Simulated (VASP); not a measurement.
Input of a VASP 6.6.1 run:

File INCAR:

```
PREC = Accurate
ENCUT = 520
EDIFF = 1E-6
ISMEAR = -1
SIGMA = 0.01
LREAL = Auto
LASPH = True
NELM = 100
ALGO = Normal
ISIF = 2
LWAVE = False
LCHARG = False
GGA = PE
IBRION = 2
NSW = 60
EDIFFG = -0.03
NELECT = 312.0
LUSENCCL = False
```

The input KPOINTS:

```
regular mesh
0
Gamma
  2 2 2
```

POSCAR

```
Tl16Cl15
1.0
    0.0000000000      7.6749347600      7.6749347600
    7.6749347600      0.0000000000      7.6749347600
    7.6749347600      7.6749347600      0.0000000000
Tl Cl
16 15
Direct
    0.0000000000      0.0000000000      0.0000000000
    0.5000000000      0.0000000000      0.0000000000
    0.0000000000      0.5000000000      0.0000000000
    0.0000000000      0.0000000000      0.5000000000
    0.2500000000      0.2500000000      0.2500000000
    0.5000000000      0.5000000000      0.0000000000
    0.5000000000      0.0000000000      0.5000000000
    0.7500000000      0.2500000000      0.2500000000
    0.0000000000      0.5000000000      0.5000000000
    0.2500000000      0.7500000000      0.2500000000
    0.2500000000      0.2500000000      0.7500000000
    0.5000000000      0.5000000000      0.5000000000
    0.7500000000      0.7500000000      0.2500000000
    0.7500000000      0.2500000000      0.7500000000
    0.2500000000      0.7500000000      0.7500000000
    0.7500000000      0.7500000000      0.7500000000
    0.6250000000      0.1250000000      0.1250000000
    0.1250000000      0.6250000000      0.1250000000
    0.1250000000      0.1250000000      0.6250000000
    0.3750000000      0.3750000000      0.3750000000
    0.6250000000      0.6250000000      0.1250000000
    0.6250000000      0.1250000000      0.6250000000
    0.8750000000      0.3750000000      0.3750000000
    0.1250000000      0.6250000000      0.6250000000
    0.3750000000      0.8750000000      0.3750000000
    0.3750000000      0.3750000000      0.8750000000
    0.6250000000      0.6250000000      0.6250000000
    0.8750000000      0.8750000000      0.3750000000
    0.8750000000      0.3750000000      0.8750000000
    0.3750000000      0.8750000000      0.8750000000
    0.8750000000      0.8750000000      0.8750000000
```

Potentials or basis: VASP PAW PBE potentials, release 64 (Tl_d, Cl).

Run with:

```console
$ cat potpaw_PBE.64/Tl_d/POTCAR potpaw_PBE.64/Cl/POTCAR > POTCAR
$ mpirun -np 1 vasp_std > vasp.out
```

Problem. Estimate the energy gained by relaxing.

Solution. 5.6 meV/atom.

Final structure:
```cif
data_structure
_symmetry_space_group_name_H-M 'P 1'
_symmetry_Int_Tables_number 1
_cell_length_a 10.8540
_cell_length_b 10.8540
_cell_length_c 10.8540
_cell_angle_alpha 60.000
_cell_angle_beta 60.000
_cell_angle_gamma 60.000
_cell_volume 904.18
loop_
_atom_site_label
_atom_site_type_symbol
_atom_site_fract_x
_atom_site_fract_y
_atom_site_fract_z
_atom_site_occupancy
Tl1 Tl 0.99565 0.99565 0.99565 1
Tl2 Tl 0.51304 0.99565 0.99565 1
Tl3 Tl 0.99565 0.51304 0.99565 1
Tl4 Tl 0.99565 0.99565 0.51304 1
Tl5 Tl 0.25435 0.25435 0.25435 1
Tl6 Tl 0.50128 0.50128 0.99615 1
Tl7 Tl 0.50128 0.99615 0.50128 1
Tl8 Tl 0.73696 0.25435 0.25435 1
Tl9 Tl 0.99615 0.50128 0.50128 1
Tl10 Tl 0.25435 0.73696 0.25435 1
Tl11 Tl 0.25435 0.25435 0.73696 1
Tl12 Tl 0.50128 0.50128 0.50128 1
Tl13 Tl 0.74872 0.74872 0.25385 1
Tl14 Tl 0.74872 0.25385 0.74872 1
Tl15 Tl 0.25385 0.74872 0.74872 1
Tl16 Tl 0.74872 0.74872 0.74872 1
Cl1 Cl 0.62500 0.12500 0.12500 1
Cl2 Cl 0.12500 0.62500 0.12500 1
Cl3 Cl 0.12500 0.12500 0.62500 1
Cl4 Cl 0.37500 0.37500 0.37500 1
Cl5 Cl 0.62500 0.62500 0.12500 1
Cl6 Cl 0.62500 0.12500 0.62500 1
Cl7 Cl 0.88231 0.36769 0.36769 1
Cl8 Cl 0.12500 0.62500 0.62500 1
Cl9 Cl 0.36769 0.88231 0.36769 1
Cl10 Cl 0.36769 0.36769 0.88231 1
Cl11 Cl 0.62500 0.62500 0.62500 1
Cl12 Cl 0.88231 0.88231 0.36769 1
Cl13 Cl 0.88231 0.36769 0.88231 1
Cl14 Cl 0.36769 0.88231 0.88231 1
Cl15 Cl 0.87500 0.87500 0.87500 1
```

Caveat: the cell carries a net charge on a neutralising background, which shifts energy and pressure; the cell differs from its parent crystal (atoms taken out).

Cost: the PBE relaxation behind this (31 atoms in its input) took 3.4 min on one NVIDIA H100 GPU, with one MPI rank of Intel Xeon 8481C. The host was shared, so the time is rough.
